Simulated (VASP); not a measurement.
# KCdCO3F (P-6m2) in VASP: further runs

KCdCO3F is run at these levels: PBE, LDA; tasks: single point.

Program: VASP 6.6.1. These are calculated values, not measurements. Logs are shortened: lines on timing, memory, paths and dates and some standing lists are left out, and cuts for length are marked.

### 1 The cell of the first run

Symmetry: P-6m2, No. 187, hexagonal system. Conventional cell: a = 5.042 Å, b = 5.042 Å, c = 4.424 Å, α = 90.00°, β = 90.00°, γ = 120.00°. K (site symmetry -6m2) has 6 O at 2.75 Å and 3 F at 2.91 Å and 6 C at 3.66 Å and 6 Cd at 3.66 Å within 3.7 Å. Within 3.0 Å of Cd (site symmetry -6m2) lie 2 F at 2.21 Å and 6 O at 2.53 Å and 3 C at 2.91 Å. Within 1.7 Å of C (site symmetry -6m2) lie 3 O at 1.28 Å. Within 1.7 Å of O (site symmetry mm2) lie 1 C at 1.28 Å. Within 3.0 Å of F (site symmetry -6m2) lie 2 Cd at 2.21 Å and 3 K at 2.91 Å.

### 2 Single point, PBE, non-collinear spin, zero start, spin-orbit coupling

The input, INCAR:

```
SYSTEM = KCdCO3F
PREC = Accurate ; ENCUT = 520
EDIFF = 1E-7 ; ISMEAR = 0
SIGMA = 0.01 ; LREAL = .False.
LASPH = .True. ; NELM = 150
ALGO = Normal ; ISIF = 2
LWAVE = .False. ; LCHARG = .False.
LNONCOLLINEAR = .True. ; MAGMOM = 0 0 0 0 0 0 0 0 0 0 0 0 0 0 0 0 0 0 0 0 0
LORBIT = 11 ; LSORBIT = .True.
GGA_COMPAT = .False. ; LORBMOM = .True.
GGA = PE ; NBANDS = 67
KPAR = 4
```

The input, KPOINTS:

```
regular mesh
0
Gamma
  6 6 6
  0 0 0
```

The input, POSCAR:

```
KCdCO3F
1.0
    5.0419290554      0.0000000000      0.0000000000
   -2.5209645277      4.3664386461      0.0000000000
    0.0000000000      0.0000000000      4.4240642867
K Cd C O F
1 1 1 3 1
Direct
    0.0000000000      0.0000000000      0.0000000000
    0.6666666667      0.3333333333      0.5000000000
    0.3333333333      0.6666666667      0.5000000000
    0.1864134963      0.3728269925      0.5000000000
    0.1864134963      0.8135865037      0.5000000000
    0.6271730075      0.8135865037      0.5000000000
    0.6666666667      0.3333333333      0.0000000000
```

Potentials or basis: VASP PAW PBE potentials, release 64 (K_sv, Cd, C, O, F).

On the command line:

```sh
> cat potpaw_PBE.64/K_sv/POTCAR potpaw_PBE.64/Cd/POTCAR potpaw_PBE.64/C/POTCAR potpaw_PBE.64/O/POTCAR potpaw_PBE.64/F/POTCAR > POTCAR
> mpirun -np 4 vasp_ncl > vasp.out
```

OUTCAR:

```text
SYSTEM = KCdCO3F
   PREC = Accurate
   ENCUT = 520
   EDIFF = 1E-7
   ISMEAR = 0
   LREAL = .False.
   LASPH = .True.
   NELM = 150
   ISIF = 2
   LNONCOLLINEAR = .True.
   LORBIT = 11
   LSORBIT = .True.
   GGA = PE

 ion  position               nearest neighbor table
   1  0.000  0.000  0.000-   6 2.75   6 2.75   4 2.75   4 2.75   5 2.75   5 2.75   2 3.66   2 3.66
                             2 3.66   2 3.66   2 3.66   2 3.66
   2  0.667  0.333  0.500-   7 2.21   7 2.21   4 2.53   4 2.53   5 2.53   6 2.53   6 2.53   5 2.53
                             3 2.91   3 2.91   3 2.91   1 3.66   1 3.66   1 3.66   1 3.66   1 3.66
   3  0.333  0.667  0.500-   5 1.28   6 1.28   4 1.28   2 2.91   2 2.91   2 2.91
   4  0.186  0.373  0.500-   3 1.28   2 2.53   2 2.53   1 2.75   1 2.75
   5  0.186  0.814  0.500-   3 1.28   2 2.53   2 2.53   1 2.75   1 2.75
   6  0.627  0.814  0.500-   3 1.28   2 2.53   2 2.53   1 2.75   1 2.75
   7  0.667  0.333  0.000-   2 2.21   2 2.21

  LATTYP: Found a hexagonal cell.
 ALAT       =     5.0419290554
 C/A-ratio  =     0.8774546881

  Lattice vectors:

 A1 = (   5.0419290554,   0.0000000000,   0.0000000000)
 A2 = (  -2.5209645277,   4.3664386461,   0.0000000000)
 A3 = (   0.0000000000,   0.0000000000,   4.4240642867)

Analysis of symmetry for initial positions (statically):
=====================================================================
 Subroutine PRICEL returns:
 Original cell was already a primitive cell.

 Routine SETGRP: Setting up the symmetry group for a
 hexagonal supercell.

 Subroutine GETGRP returns: Found 12 space group operations
 (whereof 12 operations were pure point group operations)
 out of a pool of 24 trial point group operations.

The static configuration has the point symmetry D_3h.

Analysis of symmetry for dynamics (positions and initial velocities):
=====================================================================
 Subroutine PRICEL returns:
 Original cell was already a primitive cell.

 Routine SETGRP: Setting up the symmetry group for a
 hexagonal supercell.

 Subroutine GETGRP returns: Found 12 space group operations
 (whereof 12 operations were pure point group operations)
 out of a pool of 24 trial point group operations.

The dynamic configuration has the point symmetry D_3h.

Analysis of structural, dynamic, and magnetic symmetry:
=====================================================================
 Subroutine PRICEL returns:
 Original cell was already a primitive cell.

 Routine SETGRP: Setting up the symmetry group for a
 hexagonal supercell.

 Subroutine GETGRP returns: Found 12 space group operations
 (whereof 12 operations were pure point group operations)
 out of a pool of 24 trial point group operations.

The overall configuration has the point symmetry D_3h.

 Subroutine INISYM returns: Found 12 space group operations
 (whereof 12 operations are pure point group operations),
 and found     1 'primitive' translations

----------------------------------------------------------------------------------------

                                     Primitive cell

  volume of cell :      97.3970

  direct lattice vectors                    reciprocal lattice vectors
     5.041929055  0.000000000  0.000000000     0.198336785  0.114509796  0.000000000
    -2.520964528  4.366438646  0.000000000     0.000000000  0.229019593  0.000000000
     0.000000000  0.000000000  4.424064287     0.000000000  0.000000000  0.226036498

  length of vectors
     5.041929055  5.041929055  4.424064287     0.229019593  0.229019593  0.226036498

  position of ions in fractional coordinates (direct lattice)
     0.000000000  0.000000000  0.000000000
     0.666666667  0.333333333  0.500000000
     0.333333333  0.666666667  0.500000000
     0.186413496  0.372826993  0.500000000
     0.186413496  0.813586504  0.500000000
     0.627173007  0.813586504  0.500000000
     0.666666667  0.333333333  0.000000000

  ion indices of the primitive-cell ions
   primitive index   ion index
                 1           1
                 2           2
                 3           3
                 4           4
                 5           5
                 6           6
                 7           7

[... 1700 lines left out ...]
  --------------------------------------------------------------------------------------
  -------------------------------------------------------------------------------------
  Total        3.4358328      3.4358328      2.0716371      0.0000000     -0.0000000      0.0000000
  in kB       56.5193395     56.5193395     34.0783635      0.0000000     -0.0000000      0.0000000
  external PRESSURE =      49.0390142 kB  Pullay stress =       0.0000000 kB

 VOLUME and BASIS-vectors are now :
 -----------------------------------------------------------------------------
  energy-cutoff  :      520.00
  volume of cell :       97.40
      direct lattice vectors                 reciprocal lattice vectors
     5.041929055  0.000000000  0.000000000     0.198336785  0.114509796  0.000000000
    -2.520964528  4.366438646  0.000000000     0.000000000  0.229019593  0.000000000
     0.000000000  0.000000000  4.424064287     0.000000000  0.000000000  0.226036498

 POSITION                                       TOTAL-FORCE (eV/Angst)
 -----------------------------------------------------------------------------------
      0.00000      0.00000      0.00000         0.000000     -0.000000     -0.000000
      2.52096      1.45548      2.21203         0.000000     -0.000000     -0.000000
     -0.00000      2.91096      2.21203         0.000000     -0.000000     -0.000000
      0.00000      1.62793      2.21203         0.000000     -0.724701      0.000000
     -1.11114      3.55248      2.21203        -0.627609      0.362350      0.000000
      1.11114      3.55248      2.21203         0.627609      0.362350     -0.000000
      2.52096      1.45548      0.00000         0.000000     -0.000000     -0.000000
 -----------------------------------------------------------------------------------
    total drift:                               -0.000006      0.000003      0.000000

  FREE ENERGIE OF THE ION-ELECTRON SYSTEM (eV)
  ---------------------------------------------------
  free  energy   TOTEN  =       -39.7760968383 eV

  energy  without entropy=      -39.7760968383  energy(sigma->0) =      -39.77609684

 orbital moment (x)

 # of ion     p       d       tot
 ----------------------------------------
  1         0.000   0.000   0.000
  2         0.000   0.000   0.000
  3         0.000   0.000   0.000
  4        -0.000   0.000  -0.000
  5         0.000   0.000   0.000
  6        -0.000   0.000  -0.000
  7        -0.000   0.000  -0.000
 ----------------------------------------
            0.000   0.000   0.000

 orbital moment (y)

 # of ion     p       d       tot
 ----------------------------------------
  1        -0.000   0.000  -0.000
  2        -0.000   0.000   0.000
  3         0.000   0.000   0.000
  4         0.000   0.000   0.000
  5         0.000   0.000   0.000
  6         0.000   0.000   0.000
  7        -0.000   0.000  -0.000
 ----------------------------------------
           -0.000   0.000  -0.000

 orbital moment (z)

 # of ion     p       d       tot
 ----------------------------------------
  1         0.000   0.000   0.000
  2         0.000   0.000   0.000
  3         0.000   0.000   0.000
  4        -0.000   0.000  -0.000
  5        -0.000   0.000  -0.000
  6        -0.000   0.000  -0.000
  7         0.000   0.000   0.000
 ----------------------------------------
           -0.000   0.000  -0.000

 Spin-Orbit-Coupling matrix elements

 Ion:    1  E_soc:     -0.0079393
 l=   1
     0.0000000    -0.0013226    -0.0013243
    -0.0013226     0.0000000    -0.0013226
    -0.0013243    -0.0013226     0.0000000
 l=   2
     0.0000000    -0.0000000     0.0000000    -0.0000000    -0.0000001
    -0.0000000     0.0000000    -0.0000000    -0.0000000    -0.0000000
     0.0000000    -0.0000000     0.0000000    -0.0000000     0.0000000
    -0.0000000    -0.0000000    -0.0000000     0.0000000    -0.0000000
    -0.0000001    -0.0000000     0.0000000    -0.0000000     0.0000000
 l=   3
     0.0000000     0.0000000     0.0000000     0.0000000     0.0000000     0.0000000     0.0000000
     0.0000000     0.0000000     0.0000000     0.0000000     0.0000000     0.0000000     0.0000000
     0.0000000     0.0000000     0.0000000     0.0000000     0.0000000     0.0000000     0.0000000
     0.0000000     0.0000000     0.0000000     0.0000000     0.0000000     0.0000000     0.0000000
[... 109 lines left out ...]
 l=   2
     0.0000000     0.0000000     0.0000000     0.0000000     0.0000000
     0.0000000     0.0000000     0.0000000     0.0000000     0.0000000
     0.0000000     0.0000000     0.0000000     0.0000000     0.0000000
     0.0000000     0.0000000     0.0000000     0.0000000     0.0000000
     0.0000000     0.0000000     0.0000000     0.0000000     0.0000000
 l=   3
     0.0000000     0.0000000     0.0000000     0.0000000     0.0000000     0.0000000     0.0000000
     0.0000000     0.0000000     0.0000000     0.0000000     0.0000000     0.0000000     0.0000000
     0.0000000     0.0000000     0.0000000     0.0000000     0.0000000     0.0000000     0.0000000
     0.0000000     0.0000000     0.0000000     0.0000000     0.0000000     0.0000000     0.0000000
     0.0000000     0.0000000     0.0000000     0.0000000     0.0000000     0.0000000     0.0000000
     0.0000000     0.0000000     0.0000000     0.0000000     0.0000000     0.0000000     0.0000000
     0.0000000     0.0000000     0.0000000     0.0000000     0.0000000     0.0000000     0.0000000

 total charge

# of ion       s       p       d       tot
------------------------------------------
    1        1.956   5.594   0.028   7.579
    2        0.259   0.199   9.668  10.126
    3        0.866   1.746   0.000   2.613
    4        1.575   3.575   0.000   5.151
    5        1.575   3.575   0.000   5.151
    6        1.575   3.575   0.000   5.151
    7        1.734   4.340   0.000   6.075
--------------------------------------------------
tot          9.543  22.606   9.695  41.844

 magnetization (x)

# of ion       s       p       d       tot
------------------------------------------
    1       -0.000   0.000   0.000   0.000
    2       -0.000  -0.000   0.000  -0.000
    3       -0.000   0.000   0.000  -0.000
    4        0.000   0.000   0.000   0.000
    5        0.000   0.000   0.000   0.000
    6        0.000  -0.000   0.000  -0.000
    7       -0.000  -0.000   0.000  -0.000
--------------------------------------------------
tot         -0.000  -0.000   0.000  -0.000

 magnetization (y)

# of ion       s       p       d       tot
------------------------------------------
    1        0.000   0.000  -0.000  -0.000
    2        0.000   0.000   0.000   0.000
    3        0.000  -0.000   0.000  -0.000
    4       -0.000   0.000   0.000   0.000
    5        0.000   0.000   0.000   0.000
    6        0.000   0.000   0.000   0.000
    7        0.000  -0.000   0.000  -0.000
--------------------------------------------------
tot          0.000  -0.000  -0.000  -0.000

 magnetization (z)

# of ion       s       p       d       tot
------------------------------------------
    1       -0.000   0.000  -0.000  -0.000
    2       -0.000   0.000   0.000  -0.000
    3        0.000   0.000   0.000   0.000
    4       -0.000   0.000   0.000   0.000
    5        0.000  -0.000   0.000  -0.000
    6        0.000  -0.000   0.000  -0.000
    7        0.000   0.000   0.000   0.000
--------------------------------------------------
tot         -0.000  -0.000  -0.000  -0.000
```

Wall time 4 min (4 MPI ranks of Intel Xeon Platinum 8259CL at 2.50GHz (Skylake/Cascade Lake), shared host); peak memory 0.75 GiB.

What came out:

- Free energy: -39.7761 eV
- Pressure: 4.9 GPa
- Largest force: 0.725 eV/Å
- Net moment: 0.00 μB per cell
- Valence electrons inside the program's atomic spheres: K 7.58; Cd 10.13; C 2.61; O 5.15; F 6.08

Forces in eV/Å, atoms in the order of the input:
```
K    0.000  0.000  0.000
Cd   0.000  0.000  0.000
C    0.000  0.000  0.000
O    0.000 -0.725  0.000
O   -0.628  0.362  0.000
O    0.628  0.362  0.000
F    0.000  0.000  0.000
```

Stress tensor (GPa, compression positive):
```
5.65 0.00 0.00
0.00 5.65 0.00
0.00 0.00 3.41
```

Moments on the atoms (μB; x, y, z):
```
K   0.00 0.00 0.00
Cd  0.00 0.00 0.00
C   0.00 0.00 0.00
O   0.00 0.00 0.00
O   0.00 0.00 0.00
O   0.00 0.00 0.00
F   0.00 0.00 0.00
```

Caveat: the cell stands under pressure.

### 3 Single point, LDA

The input, INCAR:

```
SYSTEM = KCdCO3F
  PREC = Accurate
  ENCUT = 700
  EDIFF = 1E-6
  ISMEAR = 0
  SIGMA = 0.01
  LREAL = .False.
  LASPH = .True.
  NELM = 120
  ALGO = Normal
  ISIF = 2
  LWAVE = .False.
  LCHARG = .True.
  GGA = CA
  LELF = .True.
  LVHAR = .True.
  NBANDS = 38
  GGA_COMPAT = .False.
```

KPOINTS is that of step 2.

POSCAR is that of step 2.

Potentials or basis: VASP PAW LDA potentials, release 64 (K_sv, Cd_sv_GW, C, O, F).

On the command line:

```sh
> cat potpaw_LDA.64/K_sv/POTCAR potpaw_LDA.64/Cd_sv_GW/POTCAR potpaw_LDA.64/C/POTCAR potpaw_LDA.64/O/POTCAR potpaw_LDA.64/F/POTCAR > POTCAR
> mpirun -np 1 vasp_std > vasp.out
```

OUTCAR:

```text
SYSTEM = KCdCO3F
   PREC = Accurate
   ENCUT = 700
   EDIFF = 1E-6
   ISMEAR = 0
   LREAL = .False.
   LASPH = .True.
   NELM = 120
   ISIF = 2
   GGA = CA

 ion  position               nearest neighbor table
   1  0.000  0.000  0.000-   6 2.75   6 2.75   4 2.75   4 2.75   5 2.75   5 2.75
   2  0.667  0.333  0.500-   7 2.21   7 2.21
   3  0.333  0.667  0.500-   5 1.28   6 1.28   4 1.28
   4  0.186  0.373  0.500-   3 1.28   1 2.75   1 2.75
   5  0.186  0.814  0.500-   3 1.28   1 2.75   1 2.75
   6  0.627  0.814  0.500-   3 1.28   1 2.75   1 2.75
   7  0.667  0.333  0.000-   2 2.21   2 2.21

[... 1194 lines left out ...]
  Total       -1.8830402     -1.8830402     -2.5042630      0.0000000      0.0000000      0.0000000
  in kB      -30.9759520    -30.9759520    -41.1950472      0.0000000      0.0000000      0.0000000
  external PRESSURE =     -34.3823171 kB  Pullay stress =       0.0000000 kB

 VOLUME and BASIS-vectors are now :
 -----------------------------------------------------------------------------
  energy-cutoff  :      700.00
  volume of cell :       97.40
      direct lattice vectors                 reciprocal lattice vectors
     5.041929055  0.000000000  0.000000000     0.198336785  0.114509796  0.000000000
    -2.520964528  4.366438646  0.000000000     0.000000000  0.229019593  0.000000000
     0.000000000  0.000000000  4.424064287     0.000000000  0.000000000  0.226036498

 POSITION                                       TOTAL-FORCE (eV/Angst)
 -----------------------------------------------------------------------------------
      0.00000      0.00000      0.00000         0.000000     -0.000000     -0.000000
      2.52096      1.45548      2.21203         0.000000     -0.000000     -0.000000
     -0.00000      2.91096      2.21203         0.000000     -0.000000     -0.000000
      0.00000      1.62793      2.21203         0.000000     -0.260883      0.000000
     -1.11114      3.55248      2.21203        -0.225931      0.130442     -0.000000
      1.11114      3.55248      2.21203         0.225931      0.130442     -0.000000
      2.52096      1.45548      0.00000         0.000000     -0.000000     -0.000000
 -----------------------------------------------------------------------------------
    total drift:                               -0.000003      0.000002      0.000000

  FREE ENERGIE OF THE ION-ELECTRON SYSTEM (eV)
  ---------------------------------------------------
  free  energy   TOTEN  =       -44.5113208496 eV

  energy  without entropy=      -44.5113208496  energy(sigma->0) =      -44.51132085
```

OSZICAR:

```text
N       E                     dE             d eps       ncg     rms          rms(c)
DAV:   1     0.103282468227E+04    0.10328E+04   -0.37516E+04  2312   0.210E+03
DAV:   2     0.935429606139E+02   -0.93928E+03   -0.87052E+03  2134   0.664E+02
DAV:   3    -0.410930073680E+02   -0.13464E+03   -0.13196E+03  3064   0.263E+02
DAV:   4    -0.490511668858E+02   -0.79582E+01   -0.79169E+01  2984   0.701E+01
DAV:   5    -0.494201476205E+02   -0.36898E+00   -0.36842E+00  3556   0.143E+01    0.165E+01
DAV:   6    -0.447020667734E+02    0.47181E+01   -0.15205E+01  3002   0.576E+01    0.119E+01
DAV:   7    -0.446102960338E+02    0.91771E-01   -0.17928E+00  3036   0.100E+01    0.828E+00
DAV:   8    -0.445343760505E+02    0.75920E-01   -0.61473E-01  2688   0.637E+00    0.123E+00
DAV:   9    -0.445116434716E+02    0.22733E-01   -0.15142E-01  3354   0.456E+00    0.509E-01
DAV:  10    -0.445112796625E+02    0.36381E-03   -0.16211E-02  3102   0.140E+00    0.193E-01
DAV:  11    -0.445112820408E+02   -0.23783E-05   -0.17865E-03  3066   0.366E-01    0.807E-02
DAV:  12    -0.445113060121E+02   -0.23971E-04   -0.25447E-04  2974   0.229E-01    0.323E-02
DAV:  13    -0.445113178619E+02   -0.11850E-04   -0.22741E-05  3354   0.872E-02    0.605E-03
DAV:  14    -0.445113205380E+02   -0.26761E-05   -0.72251E-06  2832   0.351E-02    0.796E-03
DAV:  15    -0.445113208496E+02   -0.31154E-06   -0.53584E-07  1846   0.151E-02
   1 F= -.44511321E+02 E0= -.44511321E+02  d E =0.000000E+00
```

It took 5.3 min on 1 thread of Intel Xeon Platinum 8259CL at 2.50GHz (Skylake/Cascade Lake), shared host; peak memory 0.37 GiB.

What came out:

```
Free energy            : -44.5113 eV
Pressure               : -3.4 GPa
Largest force          : 0.261 eV/Å
Band gap on the k mesh : 1.78 eV
```

Forces in eV/Å, atoms in the order of the input:
```
K    0.000  0.000  0.000
Cd   0.000  0.000  0.000
C    0.000  0.000  0.000
O    0.000 -0.261  0.000
O   -0.226  0.130  0.000
O    0.226  0.130  0.000
F    0.000  0.000  0.000
```

Caveat: the cell stands under tension.
